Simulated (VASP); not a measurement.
# PtSe2 in VASP: a series of runs

Runs on PtSe2. Level: PBE+D3(BJ). Tasks: single point.

All numbers are computed with VASP 6.6.1; they aren't measurements. Logs are shortened: lines on timing, memory, paths and dates and some standing lists are left out, and cuts for length are marked.

## Step 1: The cell of the first run

The cell holds a slab with vacuum, 3 atoms: a = 3.583 Å, b = 3.583 Å, c = 32.000 Å, α = 90.00°, β = 90.00°, γ = 120.00°.

## Step 2: Single point, PBE+D3(BJ)

The input, INCAR:

```
SYSTEM = PtSe2
PREC = Accurate ; ENCUT = 400
EDIFF = 1E-6 ; ISMEAR = 0
SIGMA = 0.02 ; LREAL = .FALSE.
LASPH = .TRUE. ; NELM = 120
ALGO = Normal ; ISIF = 2
LWAVE = .FALSE. ; LCHARG = .FALSE.
LDIPOL = .TRUE. ; IDIPOL = 3
DIPOL = 0.5 0.5 0.500 ; GGA = PE
IVDW = 12 ; NBANDS = 18
GGA_COMPAT = .FALSE. ; NELMDL = -8
```

The input, KPOINTS:

```
Automatic mesh
0
G
  9 9 1
  0 0 0
```

The input, POSCAR:

```
PtSe2
1.0
    3.5830000000      0.0000000000      0.0000000000
   -1.7915000000      3.1029690218      0.0000000000
    0.0000000000      0.0000000000     32.0000000000
Pt Se
1 2
Direct
    0.0000000000      0.0000000000      0.5000000000
    0.3333333333      0.6666666667      0.5432031250
    0.6666666667      0.3333333333      0.4567968750
```

Potentials or basis: VASP PAW PBE potentials, release 64 (Pt, Se).

Launch:

```bash
> cat potpaw_PBE.64/Pt/POTCAR potpaw_PBE.64/Se/POTCAR > POTCAR
> mpirun -np 1 vasp_std > vasp.out
```

OUTCAR:

```text
SYSTEM = PtSe2
   PREC = Accurate
   ENCUT = 400
   EDIFF = 1E-6
   ISMEAR = 0
   LREAL = .FALSE.
   LASPH = .TRUE.
   NELM = 120
   ISIF = 2
   GGA = PE
   IVDW = 12
   NELMDL = -8
 IVDW          = 12

 ion  position               nearest neighbor table
   1  0.000  0.000  0.500-   2 2.49   3 2.49   3 2.49   2 2.49   3 2.49   2 2.49
   2  0.333  0.667  0.543-   1 2.49   1 2.49   1 2.49
   3  0.667  0.333  0.457-   1 2.49   1 2.49   1 2.49

  LATTYP: Found a hexagonal cell.
 ALAT       =     3.5830000000
 C/A-ratio  =     8.9310633547

  Lattice vectors:

 A1 = (   3.5830000000,   0.0000000000,   0.0000000000)
 A2 = (  -1.7915000000,   3.1029690218,   0.0000000000)
 A3 = (   0.0000000000,   0.0000000000,  32.0000000000)

Analysis of symmetry for initial positions (statically):
=====================================================================
 Subroutine PRICEL returns:
 Original cell was already a primitive cell.

 Routine SETGRP: Setting up the symmetry group for a
 hexagonal supercell.

 Subroutine GETGRP returns: Found 12 space group operations
 (whereof 12 operations were pure point group operations)
 out of a pool of 24 trial point group operations.

The static configuration has the point symmetry D_3d.

Analysis of symmetry for dynamics (positions and initial velocities):
=====================================================================
 Subroutine PRICEL returns:
 Original cell was already a primitive cell.

 Routine SETGRP: Setting up the symmetry group for a
 hexagonal supercell.

 Subroutine GETGRP returns: Found 12 space group operations
 (whereof 12 operations were pure point group operations)
 out of a pool of 24 trial point group operations.

The dynamic configuration has the point symmetry D_3d.

 Subroutine INISYM returns: Found 12 space group operations
 (whereof 12 operations are pure point group operations),
 and found     1 'primitive' translations

----------------------------------------------------------------------------------------

                                     Primitive cell

  volume of cell :     355.7740

  direct lattice vectors                    reciprocal lattice vectors
     3.583000000  0.000000000  0.000000000     0.279095730  0.161135995  0.000000000
    -1.791500000  3.102969022  0.000000000     0.000000000  0.322271989  0.000000000
     0.000000000  0.000000000 32.000000000     0.000000000  0.000000000  0.031250000

  length of vectors
     3.583000000  3.583000000 32.000000000     0.322271989  0.322271989  0.031250000

  position of ions in fractional coordinates (direct lattice)
     0.000000000  0.000000000  0.500000000
     0.333333333  0.666666667  0.543203125
     0.666666667  0.333333333  0.456796875

  ion indices of the primitive-cell ions
   primitive index   ion index
                 1           1
                 2           2
                 3           3

----------------------------------------------------------------------------------------

 KPOINTS: Automatic mesh

Automatic generation of k-mesh.
 Grid dimensions read from file:
 generate k-points for:    9    9    1

 Generating k-lattice:

  Cartesian coordinates                     Fractional coordinates (reciprocal lattice)
     0.031010637  0.017903999  0.000000000     0.111111111  0.000000000  0.000000000
     0.000000000  0.035807999  0.000000000     0.000000000  0.111111111  0.000000000
     0.000000000  0.000000000  0.031250000     0.000000000  0.000000000  1.000000000

  Length of vectors
     0.035807999  0.035807999  0.031250000

  Shift w.r.t. Gamma in fractional coordinates (k-lattice)
     0.000000000  0.000000000  0.000000000

 Subroutine IBZKPT returns following result:
 ===========================================

 Found     12 irreducible k-points:

 Following reciprocal coordinates:
            Coordinates               Weight
  0.000000  0.000000  0.000000      1.000000
  0.111111  0.000000  0.000000      6.000000
  0.222222  0.000000  0.000000      6.000000
  0.333333  0.000000  0.000000      6.000000
  0.444444  0.000000  0.000000      6.000000
  0.111111  0.111111  0.000000      6.000000
  0.222222  0.111111  0.000000     12.000000
  0.333333  0.111111  0.000000     12.000000
  0.444444  0.111111  0.000000      6.000000
  0.222222  0.222222  0.000000      6.000000
  0.333333  0.222222  0.000000     12.000000
  0.333333  0.333333  0.000000      2.000000
   k-points           NKPTS =     12   k-points in BZ     NKDIM =     12   number of bands    NBANDS=     18
   number of dos      NEDOS =    301   number of ions     NIONS =      3
   total plane-waves  NPLWV = 120960
   dimension x,y,z NGX =    24 NGY =   24 NGZ =  210
   dimension x,y,z NGXF=    48 NGYF=   48 NGZF=  420
   ions per type =               1   2
   NGX,Y,Z   is equivalent  to a cutoff of  11.14, 11.14, 10.91 a.u.
   NGXF,Y,Z  is equivalent  to a cutoff of  22.27, 22.27, 21.82 a.u.
 SYSTEM =  PtSe2
   PREC   = accura    normal or accurate (medium, high low for compatibility)
   ISTART =      0    job   : 0-new  1-cont  2-samecut
   ICHARG =      2    charge: 1-file 2-atom 10-const
   ISPIN  =      1    spin polarized calculation?
   LNONCOLLINEAR =      F non collinear calculations
   LSORBIT =      F    spin-orbit coupling
   LASPH  =      T    aspherical Exc in radial PAW
   ENCUT  =  400.0 eV  29.40 Ry    5.42 a.u.   5.84  5.84 52.18*2*pi/ulx,y,z
   NELM   =    120;   NELMIN=  2; NELMDL= -8     # of ELM steps
   EDIFF  = 0.1E-05   stopping-criterion for ELM
   LREAL  =      F    real-space projection
   EDIFFG = 0.1E-04   stopping-criterion for IOM
   NSW    =      0    number of steps for IOM
   IBRION =     -1    ionic relax: 0-MD 1-quasi-New 2-CG
   NFREE  =      0    steps in history (QN), initial steepest desc. (CG)
   ISIF   =      2    stress and relaxation
   ISYM   =      2    0-nonsym 1-usesym 2-fastsym
   POTIM  = 0.5000    time-step for ionic-motion
   TEBEG  =    0.0;   TEEND  =   0.0 temperature during run
   PSTRESS=    0.0 pullay stress
   NELECT =      22.0000    total number of electrons
   NUPDOWN=      -1.0000    fix difference up-down
   EMIN   =  10.00;   EMAX   =-10.00  energy-range for DOS
   EFERMI =   0.00;   METHOD = LEGACY
   ISMEAR =     0;   SIGMA  =   0.02  broadening in eV -4-tet -1-fermi 0-gaus
   EFERMI_NEDOS =   21; number of points for ismear=-14 and -15
   IALGO  =     38    algorithm
   IMIX   =      4    mixing-type and parameters
     AMIX     =   0.40;   BMIX     =  1.00
     AMIX_MAG =   1.60;   BMIX_MAG =  1.00
  volume/ion in A,a.u.               =     118.59       800.29
  Fermi-wavevector in a.u.,A,eV,Ry     =   0.647378  1.223366  5.702171  0.419098
  Thomas-Fermi vector in A             =   1.715666
   LORBIT       =      0    0 simple, 1 ext, 2 COOP (PROOUT), +10 PAW based schemes
   GGA     = PE    functional components
   LHFCALC =     F    Hartree Fock is set to
   AEXX    =    0.0000 exact exchange contribution
   IVDW    =    12    specifies the selected vdW correction
   LEPSILON=     F    determine dielectric tensor
   LRPA    =     F    only Hartree local field effects (RPA)
 non-spin polarized calculation
 Gauss-broadening in eV      SIGMA  =   0.02
  energy-cutoff  :      400.00
  volume of cell :      355.77
 maximum number of plane-waves:      6494
 NGX is ok and might be reduce to    24
   NGX = 11   NGY = 11   NGZ =105

 number of electron      21.9999996 magnetization

 dipolmoment           0.000000      0.000000     -0.000000 electrons x Angstroem

 Free energy of the ion-electron system (eV)
  ---------------------------------------------------
  ext. energy  EPLUGINS =         0.00000000
  ---------------------------------------------------
  free energy    TOTEN  =       -14.14979309 eV

  energy without entropy =      -14.14979309  energy(sigma->0) =      -14.14979309

 E-fermi :  -3.3473     XC(G=0):  -2.2211

 val. band max:       -3.4703402277   @ k =   0.1111   0.0000   0.0000
 cond. band min:      -2.3094025157   @ k =   0.2222   0.2222   0.0000
 fundamental gap:      1.1609377121
 Fermi energy:        -3.3472577445

 k-point     1 :       0.0000    0.0000    0.0000
  band No.  band energies     occupation
      1     -17.9850      2.00000
      2     -16.2717      2.00000
      3      -9.2527      2.00000
      4      -8.8248      2.00000
      5      -8.8248      2.00000
      6      -6.7052      2.00000
[... 10 lines left out ...]
     17       2.0477      0.00000
     18       2.2081      0.00000

 k-point     2 :       0.1111    0.0000    0.0000
  band No.  band energies     occupation
      1     -17.8366      2.00000
      2     -16.2602      2.00000
      3      -9.0998      2.00000
      4      -8.8918      2.00000
      5      -8.7480      2.00000
      6      -6.9135      2.00000
[... 10 lines left out ...]
     17       2.3393      0.00000
     18       2.6302      0.00000

 k-point     3 :       0.2222    0.0000    0.0000
  band No.  band energies     occupation
      1     -17.4253      2.00000
      2     -16.2325      2.00000
      3      -9.0175      2.00000
      4      -8.6414      2.00000
      5      -8.5876      2.00000
      6      -7.6910      2.00000
[... 10 lines left out ...]
     17       2.6668      0.00000
     18       2.9269      0.00000

 k-point     4 :       0.3333    0.0000    0.0000
  band No.  band energies     occupation
      1     -16.8771      2.00000
      2     -16.1968      2.00000
      3      -9.3076      2.00000
      4      -8.5561      2.00000
      5      -8.5097      2.00000
      6      -7.9012      2.00000
[... 10 lines left out ...]
     17       3.4825      0.00000
     18       3.6549      0.00000

 k-point     5 :       0.4444    0.0000    0.0000
  band No.  band energies     occupation
      1     -16.4798      2.00000
      2     -16.1326      2.00000
      3     -10.0200      2.00000
      4      -8.5282      2.00000
      5      -8.2094      2.00000
      6      -7.6749      2.00000
[... 10 lines left out ...]
     17       4.2316      0.00000
     18       4.9473      0.00000

 k-point     6 :       0.1111    0.1111    0.0000
  band No.  band energies     occupation
      1     -17.5559      2.00000
      2     -16.2409      2.00000
      3      -8.9563      2.00000
      4      -8.8164      2.00000
      5      -8.6436      2.00000
      6      -7.1665      2.00000
[... 10 lines left out ...]
     17       2.7210      0.00000
     18       3.0772      0.00000

 k-point     7 :       0.2222    0.1111    0.0000
  band No.  band energies     occupation
      1     -17.0676      2.00000
      2     -16.2123      2.00000
      3      -8.9868      2.00000
      4      -8.7179      2.00000
      5      -8.3672      2.00000
      6      -7.8794      2.00000
[... 10 lines left out ...]
     17       3.2474      0.00000
     18       3.4672      0.00000

 k-point     8 :       0.3333    0.1111    0.0000
  band No.  band energies     occupation
      1     -16.5657      2.00000
      2     -16.1716      2.00000
      3      -9.6002      2.00000
      4      -8.7078      2.00000
      5      -8.2239      2.00000
      6      -7.6561      2.00000
[... 10 lines left out ...]
     17       4.0648      0.00000
     18       4.4040      0.00000

 k-point     9 :       0.4444    0.1111    0.0000
  band No.  band energies     occupation
      1     -16.3731      2.00000
      2     -16.1139      2.00000
      3      -9.9956      2.00000
      4      -8.6716      2.00000
      5      -7.9800      2.00000
      6      -7.6191      2.00000
[... 10 lines left out ...]
     17       4.6743      0.00000
     18       4.9365      0.00000

 k-point    10 :       0.2222    0.2222    0.0000
  band No.  band energies     occupation
      1     -16.6005      2.00000
      2     -16.1889      2.00000
      3      -9.2023      2.00000
      4      -8.8147      2.00000
      5      -8.1264      2.00000
      6      -7.7029      2.00000
[... 10 lines left out ...]
     17       4.2099      0.00000
     18       4.3221      0.00000

 k-point    11 :       0.3333    0.2222    0.0000
  band No.  band energies     occupation
      1     -16.2701      2.00000
      2     -16.1479      2.00000
      3      -9.5481      2.00000
      4      -8.8169      2.00000
      5      -8.2174      2.00000
      6      -7.5188      2.00000
[... 10 lines left out ...]
     17       4.9498      0.00000
     18       5.4964      0.00000

 k-point    12 :       0.3333    0.3333    0.0000
  band No.  band energies     occupation
      1     -16.1427      2.00000
      2     -16.1427      2.00000
      3      -9.1531      2.00000
      4      -8.8677      2.00000
      5      -8.8677      2.00000
      6      -7.3427      2.00000
[... 10 lines left out ...]
     17       5.1893      0.00000
     18       5.8501      0.00000

------------------------ aborting loop because EDIFF is reached ----------------------------------------

 vacuum level on the upper side and lower side of the slab       (xc-potential included)        -0.006        -0.006

 Edisp (eV)   -0.95114

 E8    (eV) :    -0.4364

  FORCE on cell =-STRESS in cart. coord.  units (eV):
  Direction    XX          YY          ZZ          XY          YZ          ZX
  --------------------------------------------------------------------------------------
  -------------------------------------------------------------------------------------
  Total       2.67186     2.67186     0.45258     0.00000     0.00000    -0.00000
  in kB      12.03232    12.03232     2.03815     0.00000     0.00000    -0.00000
  external pressure =        8.70 kB  Pullay stress =        0.00 kB

 VOLUME and BASIS-vectors are now :
 -----------------------------------------------------------------------------
  energy-cutoff  :      400.00
  volume of cell :      355.77
      direct lattice vectors                 reciprocal lattice vectors
     3.583000000  0.000000000  0.000000000     0.279095730  0.161135995  0.000000000
    -1.791500000  3.102969022  0.000000000     0.000000000  0.322271989  0.000000000
     0.000000000  0.000000000 32.000000000     0.000000000  0.000000000  0.031250000

 POSITION                                       TOTAL-FORCE (eV/Angst)
 -----------------------------------------------------------------------------------
      0.00000      0.00000     16.00000        -0.000000      0.000000     -0.000000
     -0.00000      2.06865     17.38250         0.000000      0.000000      0.184404
      1.79150      1.03432     14.61750        -0.000000      0.000000     -0.184404
 -----------------------------------------------------------------------------------
    total drift:                               -0.000000      0.000000      0.000000

  FREE ENERGIE OF THE ION-ELECTRON SYSTEM (eV)
  ---------------------------------------------------
  free  energy   TOTEN  =       -15.1009339138 eV

  energy  without entropy=      -15.1009339138  energy(sigma->0) =      -15.10093391

 vacuum level on the upper side and lower side of the slab         1.887         1.887
```

Wall time 80 s (1 thread of Intel Xeon 8481C, shared host); peak memory 0.35 GiB.

What came out:

| Item | Value |
| --- | --- |
| Free energy | -15.1009 eV |
| Largest force | 0.184 eV/Å |
| Band gap on the k mesh | 1.16 eV (least direct gap 1.42 eV) |
| Dispersion energy per atom | -0.317 eV |

Forces in eV/Å, atoms in the order of the input:
```
Pt   0.000  0.000  0.000
Se   0.000  0.000  0.184
Se   0.000  0.000 -0.184
```

Caveat: spin-orbit coupling is left out, which moves the levels of the heavy elements.

(Continued in part 2 of 2.)
